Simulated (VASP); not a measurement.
Write the native input for VASP 6.6.1 that does the following.

```
Task                   : single point
Functional             : PBE
Potentials or basis    : VASP PAW PBE potentials, release 64 (V_sv, Mo_sv, N)
Cutoff                 : 600 eV
k mesh                 : 4 × 4 × 3
Occupations            : gaussian, width 0.15 eV
Spin                   : collinear spin, ferromagnetic start
Starting moments       : [2.0, 1.0, 0.0, 0.0] μB
Dipole correction      : no
Further INCAR settings : ALGO = Normal; EDIFF = 1e-06; NBANDS = 30
```

The structure of VMoN2 lies in POSCAR:

```
VMoN2
1.0
    3.4856027005      0.0000000000      0.0000000000
   -1.7428013503      3.0186204862      0.0000000000
    0.0000000000      0.0000000000      4.8863765216
V Mo N
1 1 2
Direct
    0.0000000000      0.0000000000      0.0000000000
    0.0000000000      0.0000000000      0.5000000000
    0.3333333333      0.6666666667      0.0000000000
    0.6666666667      0.3333333333      0.0000000000
```

The cell was generated, and may not be a known phase.

One way to write it, as run:

INCAR

```
SYSTEM = VMoN2
PREC = Accurate
ENCUT = 600
EDIFF = 1E-6
ISMEAR = 0
SIGMA = 0.15
LREAL = .FALSE.
LASPH = .TRUE.
NELM = 200
ALGO = Normal
ISIF = 2
LWAVE = .FALSE.
LCHARG = .FALSE.
ISPIN = 2
MAGMOM = 2 1 0 0
LORBIT = 11
LMAXMIX = 4
GGA = PE
NBANDS = 30
GGA_COMPAT = .FALSE.
```

KPOINTS

```
Automatic mesh
0
G
  4 4 3
  0 0 0
```

Potentials or basis: VASP PAW PBE potentials, release 64 (V_sv, Mo_sv, N).

Launch:

```bash
$ cat potpaw_PBE.64/V_sv/POTCAR potpaw_PBE.64/Mo_sv/POTCAR potpaw_PBE.64/N/POTCAR > POTCAR
$ mpirun -np 1 vasp_std > vasp.out
```

Results of the run:

```
Pressure                                              : 0.2 GPa
Net moment                                            : 0.00 μB per cell
Valence electrons inside the program's atomic spheres : V 11.94; Mo 12.18; N 3.54
```

Caveat: the k points lie up to 0.52 Å⁻¹ apart; the moments typed at the start vanished in this run.

Run time: 63 s on 1 thread of Intel Xeon 8481C, with other jobs on the host, peak memory 0.21 GiB.
